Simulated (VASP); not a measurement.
Runs of VASP 6.6.1 on Ba. The structure is that of space group Fm-3m (No. 225), or close to it. The cells are those of the table. This isn't the form of Ba at room conditions, which is bcc.

```tsv
task	level	potentials or basis	spin	cell	k mesh	cutoff (eV)	smearing	dipole correction	tolerance level	purpose	start	gap on the mesh (eV)	pressure (GPa)	relaxed volume (Å³/atom)
relaxation of cell and atoms	PBE	VASP PAW PBE potentials, release 64 (Ba_sv)	off	relaxed from a = 4.572 Å, angles 60.0°, 1 atom	7 × 7 × 7	600	fermi-dirac 0.05 eV	no	-	-	-	none	0.0	(a)
relaxation of cell and atoms	LDA	VASP PAW LDA potentials, release 64 (Ba_sv)	off	relaxed from a = 4.572 Å, angles 60.0°, 1 atom	5 × 5 × 5	600	fermi-dirac 0.05 eV	no	-	-	-	none	0.0	54.59
relaxation of cell and atoms	LDA	VASP PAW LDA potentials, release 64 (Ba_sv)	off	relaxed from a = 4.572 Å, angles 60.0°, 1 atom	7 × 7 × 7	600	fermi-dirac 0.05 eV	no	-	-	-	none	0.0	54.67
single point	PBE	VASP PAW PBE potentials, release 64 (Ba_sv)	non-collinear, zero start, SOC	a = 4.572 Å, angles 60.0°, 1 atom	9 × 9 × 9	450	methfessel-paxton 0.1 eV	-	tight	restart	from scratch	-	-0.5	-
single point	BLYP	VASP PAW PBE potentials, release 64 (Ba_sv)	off	a = 4.574 Å, angles 60.0°, 1 atom	7 × 7 × 7	520	fermi-dirac 0.05 eV	no	-	-	-	none	0.1	-
relaxation of cell and atoms	PBEsol	VASP PAW PBE potentials, release 64 (Ba_sv)	off	relaxed from a = 4.572 Å, angles 60.0°, 1 atom	7 × 7 × 7	600	fermi-dirac 0.05 eV	no	-	-	-	none	0.0	(b)
single point	RPBE	VASP PAW PBE potentials, release 64 (Ba_sv)	off	a = 4.624 Å, angles 60.0°, 1 atom	7 × 7 × 7	520	fermi-dirac 0.05 eV	no	-	-	-	-	0.0	-
single point	LDA	VASP PAW LDA potentials, release 64 (Ba_sv)	off	a = 4.246 Å, angles 60.0°, 1 atom	7 × 7 × 7	520	fermi-dirac 0.05 eV	no	-	-	-	none	0.1	-
single point	revPBE	VASP PAW PBE potentials, release 64 (Ba_sv)	off	a = 4.595 Å, angles 60.0°, 1 atom	7 × 7 × 7	520	fermi-dirac 0.05 eV	no	-	-	-	none	0.0	-
single point	PBEsol	VASP PAW PBE potentials, release 64 (Ba_sv)	off	a = 4.385 Å, angles 60.0°, 1 atom	7 × 7 × 7	520	fermi-dirac 0.05 eV	no	-	-	-	none	0.1	-
relaxation of cell and atoms	RPBE	VASP PAW PBE potentials, release 64 (Ba_sv)	off	relaxed from a = 4.572 Å, angles 60.0°, 1 atom	7 × 7 × 7	600	fermi-dirac 0.05 eV	no	-	-	-	-	0.0	70.43
single point	PBE	VASP PAW PBE potentials, release 64 (Ba_sv)	off	a = 4.508 Å, angles 60.0°, 1 atom	7 × 7 × 7	520	fermi-dirac 0.05 eV	no	-	-	-	none	0.0	-
```

Question: Estimate the missing entries.

Answer: (a) 65.17; (b) 59.98.

Caveats: spin-orbit coupling is left out, which moves the levels of the heavy elements (at least some runs); the PAW data sets were made with another functional, which shifts forces and pressure a little (at least some runs); the volume moved by over 15 % at a fixed basis, so the end points are rough (at least some runs).

A k mesh can miss the band edges, and rows without SOC leave out spin-orbit coupling on Ba.

A gap of «none» marks levels without a gap at the run's occupations.

Time and hardware: 12 timed runs behind this took 4.3 to 35 s of wall time each (median 19 s), on one MPI rank of Intel Xeon 6975P-C (Granite Rapids). Among them: LDA single point, 4.3 s; PBEsol single point, 7.7 s; PBE single point, 8.7 s; LDA cell relaxation (2 runs), 19 to 25 s each; PBE cell relaxation, 28 s; PBE single point with spin-orbit coupling, 35 s. Launch command of the longest: `mpirun -np 1 vasp_ncl > vasp.out`. The times give a sense of scale, and aren't a controlled comparison. The hosts were shared with other jobs.
